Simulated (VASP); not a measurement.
Write the native input for VASP 6.6.1 that does the following.

* Task: single point
* Functional: PBEsol
* Potentials or basis: VASP PAW PBE potentials, release 64 (Zn, Se, H)
* Cutoff: 400 eV
* k mesh: 1 × 1 × 1, shifted
* Occupations: fermi-dirac, width 0.05 eV
* Spin: collinear spin
* Starting moments: [0.0, 0.0, 0.1, 0.1, 0.0, 0.0, 0.1, 0.0, 0.0, 0.0, 0.1, 0.0, 0.1, 0.0, 0.0, 0.1, 0.1, 0.0, 0.1, 0.1, 0.0, 0.0, 0.0, 0.0, 0.1] μB
* Dipole correction: no
* Further INCAR settings: ALGO = Normal; EDIFF = 1e-06; NBANDS = 130; ISYM = 0

The structure of Zn12HSe12 (a cell with a defect) lies in POSCAR:

```
Zn12HSe12
1.0
    0.0000000000      5.6333730000      5.6333730000
    5.6333730000      0.0000000000      5.6333730000
    8.4500590000      8.4500590000      0.0000000000
Zn Se H
12 12 1
Direct
    0.9992540000      0.9996130000      0.9908890000
    0.0051710000      0.9927100000      0.6651160000
    0.4939480000      0.5047360000      0.3331350000
    0.9912420000      0.0278890000      0.3225020000
    0.5045780000      0.4987770000      0.9965890000
    0.4959660000      0.5017100000      0.6668300000
    0.9991740000      0.4815570000      0.0245110000
    0.5036430000      0.9957740000      0.3252880000
    0.0037040000      0.5052790000      0.6694370000
    0.5165280000      0.9910360000      0.9862600000
    0.0033160000      0.5023850000      0.3407350000
    0.5018020000      0.9972010000      0.6601010000
    0.1413250000      0.1046230000      0.0746220000
    0.1255780000      0.1264000000      0.7447120000
    0.6243080000      0.6209320000      0.4183980000
    0.1273640000      0.1238300000      0.4166210000
    0.6245920000      0.6192770000      0.0851160000
    0.6252770000      0.6217370000      0.7500960000
    0.1292710000      0.6259140000      0.0911710000
    0.6150980000      0.1267620000      0.4123440000
    0.1191810000      0.6163110000      0.7684240000
    0.6242100000      0.1208770000      0.0770190000
    0.1186390000      0.6399840000      0.4219250000
    0.6288220000      0.1237420000      0.7399310000
    0.9269990000      0.3338660000      0.2099260000
```

The input as run:

INCAR

```
SYSTEM = Zn12HSe12
PREC     = Accurate       ! precision mode
ENCUT    = 400            ! plane-wave cutoff, eV
EDIFF    = 1E-6           ! SCF threshold, eV
ISMEAR   = -1             ! smearing method
SIGMA    = 0.05           ! smearing width, eV
LREAL    = .False.        ! projectors in reciprocal space
LASPH    = .True.         ! aspherical terms in the spheres
NELM     = 200            ! most SCF steps
ALGO     = Normal         ! electronic algorithm
ISIF     = 2              ! what is computed and relaxed
LWAVE    = .False.        ! write WAVECAR
LCHARG   = .True.         ! write CHGCAR
ISPIN    = 2              ! spin polarisation
MAGMOM   = 0 0 0.1 0.1 0 0 0.1 0 0 0 0.1 0 0.1 0 0 0.1 0.1 0 0.1 0.1 0 0 0 0 0.1 ! initial moments
LORBIT   = 11             ! projections on sites
GGA      = PS             ! functional
LELF     = .True.         ! ELF
LVHAR    = .True.       
NBANDS   = 130            ! bands
ISYM     = 0            
GGA_COMPAT= .False.
```

KPOINTS

```
Automatic mesh
0
Gamma
  1 1 1
  0.25 0.25 0.25
```

Potentials or basis: VASP PAW PBE potentials, release 64 (Zn, Se, H).

The run is started by

```sh
$ cat potpaw_PBE.64/Zn/POTCAR potpaw_PBE.64/Se/POTCAR potpaw_PBE.64/H/POTCAR > POTCAR
$ mpirun -np 1 vasp_std > vasp.out
```

It gave:

```
Pressure                                              : 1.1 GPa
Largest force                                         : 0.030 eV/Å
Net moment                                            : 1.00 μB per cell
Site moments                                          : Zn +0.01, +0.00, +0.02, +0.04 (each value once); Se +0.12, +0.01, +0.00, +0.02, +0.03, +0.06 (each value once); H +0.20 μB
Valence electrons inside the program's atomic spheres : Zn 10.80, 10.79, 10.77, 10.78, 10.81 (each value once); Se 3.89, 3.90, 3.88 (each value once); H 0.45
```

Caveat: the k points lie up to 0.97 Å⁻¹ apart, too coarse for converged energies, forces and pressures; the PAW data sets were made with another functional, which shifts forces and pressure a little.

Run time: 5.5 min on 1 thread of Intel Xeon 8259CL (shared host), peak memory 0.69 GiB.
